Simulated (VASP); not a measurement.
# BP (F-43m) in VASP: single point with PBE

Aim: the single point of BP with PBE.

Everything below comes from runs of VASP 6.6.1. Logs are shortened: lines on timing, memory, paths and dates and some standing lists are left out, and cuts for length are marked.

## (1) The cell of the first run

The structure is cubic, space group F-43m (No. 216). Conventional cell: a = 4.533 Å, b = 4.533 Å, c = 4.533 Å, α = 90.00°, β = 90.00°, γ = 90.00°. P (site symmetry -43m) has 4 B at 1.96 Å within 2.6 Å. Within 2.6 Å of B (site symmetry -43m) lie 4 P at 1.96 Å.

## (2) Single point, PBE

POSCAR reads:

```
BP
1.0
    0.0000000000      2.2662910000      2.2662910000
    2.2662910000      0.0000000000      2.2662910000
    2.2662910000      2.2662910000      0.0000000000
P B
1 1
Direct
    0.2500000000      0.2500000000      0.2500000000
    0.0000000000      0.0000000000      0.0000000000
```

INCAR.step1 reads:

```
SYSTEM = BP
PREC = Accurate
ENCUT = 420
EDIFF = 1E-6
ISMEAR = -1
SIGMA = 0.0487
LREAL = .FALSE.
LASPH = .TRUE.
NELM = 120
ALGO = Normal
ISIF = 2
LWAVE = .FALSE.
LCHARG = .TRUE.
GGA = PE
NBANDS = 11
GGA_COMPAT = .FALSE.
NEDOS = 2001
LORBIT = 11
```

KPOINTS.step1 reads:

```
Automatic mesh
0
G
  10 10 10
  0 0 0
```

INCAR.step2 reads:

```
SYSTEM = BP
PREC = Accurate
ENCUT = 420
EDIFF = 1E-6
ISMEAR = -5
SIGMA = 0.0487
LREAL = .FALSE.
LASPH = .TRUE.
NELM = 120
ALGO = Normal
ISIF = 2
LWAVE = .FALSE.
LCHARG = .FALSE.
GGA = PE
LORBIT = 11
NEDOS = 1001
ICHARG = 11
GGA_COMPAT = .FALSE.
```

KPOINTS.step2 reads:

```
Automatic mesh
0
G
  15 15 15
  0 0 0
```

Potentials or basis: VASP PAW PBE potentials, release 64 (P, B).

Run with:

```sh
cat potpaw_PBE.64/P/POTCAR potpaw_PBE.64/B/POTCAR > POTCAR
cp INCAR.step1 INCAR
cp KPOINTS.step1 KPOINTS
mpirun -np 1 vasp_std > vasp.out
cp INCAR.step2 INCAR
cp KPOINTS.step2 KPOINTS
mpirun -np 1 vasp_std > vasp.out
```

OUTCAR:

```text
SYSTEM = BP
   PREC = Accurate
   ENCUT = 420
   EDIFF = 1E-6
   ISMEAR = -5
   LREAL = .FALSE.
   LASPH = .TRUE.
   NELM = 120
   ISIF = 2
   GGA = PE
   LORBIT = 11
   ICHARG = 11

 ion  position               nearest neighbor table
   1  0.250  0.250  0.250-   2 1.96   2 1.96   2 1.96   2 1.96
   2  0.000  0.000  0.000-   1 1.96   1 1.96   1 1.96   1 1.96

  LATTYP: Found a face centered cubic cell.
 ALAT       =     4.5325820000

  Lattice vectors:

 A1 = (   0.0000000000,   2.2662910000,   2.2662910000)
 A2 = (   2.2662910000,   0.0000000000,   2.2662910000)
 A3 = (   2.2662910000,   2.2662910000,   0.0000000000)

Analysis of symmetry for initial positions (statically):
=====================================================================
 Subroutine PRICEL returns:
 Original cell was already a primitive cell.

 Routine SETGRP: Setting up the symmetry group for a
 face centered cubic supercell.

 Subroutine GETGRP returns: Found 24 space group operations
 (whereof 24 operations were pure point group operations)
 out of a pool of 48 trial point group operations.

The static configuration has the point symmetry T_d .

Analysis of symmetry for dynamics (positions and initial velocities):
=====================================================================
 Subroutine PRICEL returns:
 Original cell was already a primitive cell.

 Routine SETGRP: Setting up the symmetry group for a
 face centered cubic supercell.

 Subroutine GETGRP returns: Found 24 space group operations
 (whereof 24 operations were pure point group operations)
 out of a pool of 48 trial point group operations.

The dynamic configuration has the point symmetry T_d .

 Subroutine INISYM returns: Found 24 space group operations
 (whereof 24 operations are pure point group operations),
 and found     1 'primitive' translations

----------------------------------------------------------------------------------------

                                     Primitive cell

  volume of cell :      23.2797

  direct lattice vectors                    reciprocal lattice vectors
     0.000000000  2.266291000  2.266291000    -0.220624801  0.220624801  0.220624801
     2.266291000  0.000000000  2.266291000     0.220624801 -0.220624801  0.220624801
     2.266291000  2.266291000  0.000000000     0.220624801  0.220624801 -0.220624801

  length of vectors
     3.205019468  3.205019468  3.205019468     0.382133364  0.382133364  0.382133364

  position of ions in fractional coordinates (direct lattice)
     0.250000000  0.250000000  0.250000000
     0.000000000  0.000000000  0.000000000

  ion indices of the primitive-cell ions
   primitive index   ion index
                 1           1
                 2           2

----------------------------------------------------------------------------------------

 KPOINTS: Automatic mesh

Automatic generation of k-mesh.
 Grid dimensions read from file:
 generate k-points for:   15   15   15

 Generating k-lattice:

  Cartesian coordinates                     Fractional coordinates (reciprocal lattice)
    -0.014708320  0.014708320  0.014708320     0.066666667  0.000000000  0.000000000
     0.014708320 -0.014708320  0.014708320     0.000000000  0.066666667  0.000000000
     0.014708320  0.014708320 -0.014708320     0.000000000  0.000000000  0.066666667

  Length of vectors
     0.025475558  0.025475558  0.025475558

  Shift w.r.t. Gamma in fractional coordinates (k-lattice)
     0.000000000  0.000000000  0.000000000

 TETIRR: Found    484 inequivalent tetrahedra from    20250

 Subroutine IBZKPT returns following result:
 ===========================================

 Found    120 irreducible k-points:

 Following reciprocal coordinates:
            Coordinates               Weight
  0.000000  0.000000  0.000000      1.000000
  0.066667  0.000000  0.000000      8.000000
  0.133333  0.000000  0.000000      8.000000
  0.200000  0.000000  0.000000      8.000000
  0.266667  0.000000  0.000000      8.000000
  0.333333  0.000000  0.000000      8.000000
[... 16 lines left out ...]
  0.133333  0.133333  0.000000      6.000000
  0.200000  0.133333  0.000000     24.000000
 [... further k-points ...]
   k-points           NKPTS =    120   k-points in BZ     NKDIM =    120   number of bands    NBANDS=      8
   number of dos      NEDOS =   1001   number of ions     NIONS =      2
   total plane-waves  NPLWV =  13824
   dimension x,y,z NGX =    24 NGY =   24 NGZ =   24
   dimension x,y,z NGXF=    48 NGYF=   48 NGZF=   48
   ions per type =               1   1
   NGX,Y,Z   is equivalent  to a cutoff of  12.45, 12.45, 12.45 a.u.
   NGXF,Y,Z  is equivalent  to a cutoff of  24.90, 24.90, 24.90 a.u.
 SYSTEM =  BP
   PREC   = accura    normal or accurate (medium, high low for compatibility)
   ISTART =      0    job   : 0-new  1-cont  2-samecut
   ICHARG =     11    charge: 1-file 2-atom 10-const
   ISPIN  =      1    spin polarized calculation?
   LNONCOLLINEAR =      F non collinear calculations
   LSORBIT =      F    spin-orbit coupling
   LASPH  =      T    aspherical Exc in radial PAW
   ENCUT  =  420.0 eV  30.87 Ry    5.56 a.u.   5.36  5.36  5.36*2*pi/ulx,y,z
   NELM   =    120;   NELMIN=  2; NELMDL=  0     # of ELM steps
   EDIFF  = 0.1E-05   stopping-criterion for ELM
   LREAL  =      F    real-space projection
   EDIFFG = 0.1E-04   stopping-criterion for IOM
   NSW    =      0    number of steps for IOM
   IBRION =     -1    ionic relax: 0-MD 1-quasi-New 2-CG
   NFREE  =      0    steps in history (QN), initial steepest desc. (CG)
   ISIF   =      2    stress and relaxation
   ISYM   =      2    0-nonsym 1-usesym 2-fastsym
   POTIM  = 0.5000    time-step for ionic-motion
   TEBEG  =    0.0;   TEEND  =   0.0 temperature during run
   PSTRESS=    0.0 pullay stress
   NELECT =       8.0000    total number of electrons
   NUPDOWN=      -1.0000    fix difference up-down
   EMIN   =  10.00;   EMAX   =-10.00  energy-range for DOS
   EFERMI =   0.00;   METHOD = LEGACY
   ISMEAR =    -5;   SIGMA  =   0.05  broadening in eV -4-tet -1-fermi 0-gaus
   EFERMI_NEDOS =   21; number of points for ismear=-14 and -15
   IALGO  =     38    algorithm
   IMIX   =      4    mixing-type and parameters
     AMIX     =   0.40;   BMIX     =  1.00
     AMIX_MAG =   1.60;   BMIX_MAG =  1.00
  volume/ion in A,a.u.               =      11.64        78.55
  Fermi-wavevector in a.u.,A,eV,Ry     =   1.146689  2.166929 17.890256  1.314897
  Thomas-Fermi vector in A             =   2.283373
   LORBIT       =     11    0 simple, 1 ext, 2 COOP (PROOUT), +10 PAW based schemes
   GGA     = PE    functional components
   LHFCALC =     F    Hartree Fock is set to
   AEXX    =    0.0000 exact exchange contribution
   IVDW    =     0    specifies the selected vdW correction
   LEPSILON=     F    determine dielectric tensor
   LRPA    =     F    only Hartree local field effects (RPA)
 non-spin polarized calculation
 Fermi weights with tetrahedron method with Bloechl corrections
  energy-cutoff  :      420.00
  volume of cell :       23.28
 maximum number of plane-waves:       468
 NGX is ok and might be reduce to    24

 number of electron       8.0000000 magnetization

 Free energy of the ion-electron system (eV)
  ---------------------------------------------------
  ext. energy  EPLUGINS =         0.00000000
  ---------------------------------------------------
  free energy    TOTEN  =       -12.92966806 eV

  energy without entropy =      -12.92966806  energy(sigma->0) =      -12.92966806

 E-fermi :   7.4948     XC(G=0): -10.9227

 val. band max:        7.4756018788   @ k =   0.0000   0.0000   0.0000
 cond. band min:       8.7099502792   @ k =   0.4000   0.4000   0.0000
 fundamental gap:      1.2343484004
 Fermi energy:         7.4948011848

 k-point     1 :       0.0000    0.0000    0.0000
  band No.  band energies     occupation
      1      -8.0170      2.00000
      2       7.4756      2.00000
      3       7.4756      2.00000
      4       7.4756      2.00000
      5      10.8815      0.00000
      6      10.8815      0.00000
      7      10.8815      0.00000
      8      14.9046      0.00000

 k-point     2 :       0.0667    0.0000    0.0000
  band No.  band energies     occupation
      1      -7.9365      2.00000
      2       6.8226      2.00000
      3       7.3330      2.00000
      4       7.3330      2.00000
      5      11.0784      0.00000
      6      11.0784      0.00000
      7      11.1430      0.00000
      8      15.1407      0.00000

 k-point     3 :       0.1333    0.0000    0.0000
  band No.  band energies     occupation
      1      -7.6965      2.00000
      2       5.4248      2.00000
      3       6.9994      2.00000
      4       6.9994      2.00000
      5      11.4465      0.00000
      6      11.5389      0.00000
      7      11.5389      0.00000
      8      15.7812      0.00000

 k-point     4 :       0.2000    0.0000    0.0000
  band No.  band energies     occupation
      1      -7.3011      2.00000
      2       3.8240      2.00000
      3       6.6192      2.00000
      4       6.6192      2.00000
      5      11.5259      0.00000
      6      12.0122      0.00000
      7      12.0122      0.00000
      8      16.5845      0.00000

 k-point     5 :       0.2667    0.0000    0.0000
  band No.  band energies     occupation
      1      -6.7600      2.00000
      2       2.2249      2.00000
      3       6.2752      2.00000
      4       6.2752      2.00000
      5      11.4771      0.00000
      6      12.2924      0.00000
      7      12.2924      0.00000
      8      17.2624      0.00000
[... 177 lines left out ...]
 k-point    22 :      -0.0667    0.0667    0.0000
  band No.  band energies     occupation
      1      -7.8029      2.00000
      2       6.2296      2.00000
      3       6.6218      2.00000
      4       7.3642      2.00000
      5      11.0949      0.00000
      6      11.3385      0.00000
      7      11.7008      0.00000
      8      15.4503      0.00000

 k-point    23 :       0.1333    0.1333    0.0000
  band No.  band energies     occupation
      1      -7.5892      2.00000
      2       6.1551      2.00000
      3       6.1826      2.00000
      4       6.1826      2.00000
      5      10.1893      0.00000
      6      12.6460      0.00000
      7      12.6460      0.00000
      8      15.0162      0.00000

 k-point    24 :       0.2000    0.1333    0.0000
  band No.  band energies     occupation
      1      -7.2980      2.00000
      2       4.8530      2.00000
      3       5.7588      2.00000
      4       6.1000      2.00000
      5      10.1927      0.00000
      6      13.1427      0.00000
      7      13.2942      0.00000
      8      14.5895      0.00000

 [... further k-points ...]
[... 5 lines left out ...]
  --------------------------------------------------------------------------------------
  -------------------------------------------------------------------------------------
  Total        0.2221027      0.2221027      0.2221027      0.0000000     -0.0000000      0.0000000
  in kB       15.2857751     15.2857751     15.2857751      0.0000000     -0.0000000      0.0000000
  external PRESSURE =      15.2857751 kB  Pullay stress =       0.0000000 kB

 VOLUME and BASIS-vectors are now :
 -----------------------------------------------------------------------------
  energy-cutoff  :      420.00
  volume of cell :       23.28
      direct lattice vectors                 reciprocal lattice vectors
     0.000000000  2.266291000  2.266291000    -0.220624801  0.220624801  0.220624801
     2.266291000  0.000000000  2.266291000     0.220624801 -0.220624801  0.220624801
     2.266291000  2.266291000  0.000000000     0.220624801  0.220624801 -0.220624801

 POSITION                                       TOTAL-FORCE (eV/Angst)
 -----------------------------------------------------------------------------------
      1.13315      1.13315      1.13315         0.000000     -0.000000      0.000000
      0.00000      0.00000      0.00000        -0.000000      0.000000     -0.000000
 -----------------------------------------------------------------------------------
    total drift:                                0.000000      0.000000      0.000000

  FREE ENERGIE OF THE ION-ELECTRON SYSTEM (eV)
  ---------------------------------------------------
  free  energy   TOTEN  =       -12.9296680603 eV

  energy  without entropy=      -12.9296680603  energy(sigma->0) =      -12.92966806

 total charge

# of ion       s       p       d       tot
------------------------------------------
    1        0.993   1.579   0.000   2.571
    2        0.669   1.278   0.000   1.947
--------------------------------------------------
tot          1.661   2.857   0.000   4.518
```

Run time: 13 s. Hardware: 1 thread of Intel Xeon 8481C, shared host; peak memory 0.14 GiB.

What came out:

```
Valence electrons inside the program's atomic spheres : P 2.57; B 1.95
```

Levels at points of the mesh, in eV from the valence-band top:
```
           k point  band 1  band 2  band 3  band 4  band 5  band 6  band 7  band 8
(0.00, 0.00, 0.00)  -15.49    0.00    0.00    0.00    3.41    3.41    3.41    7.43
```
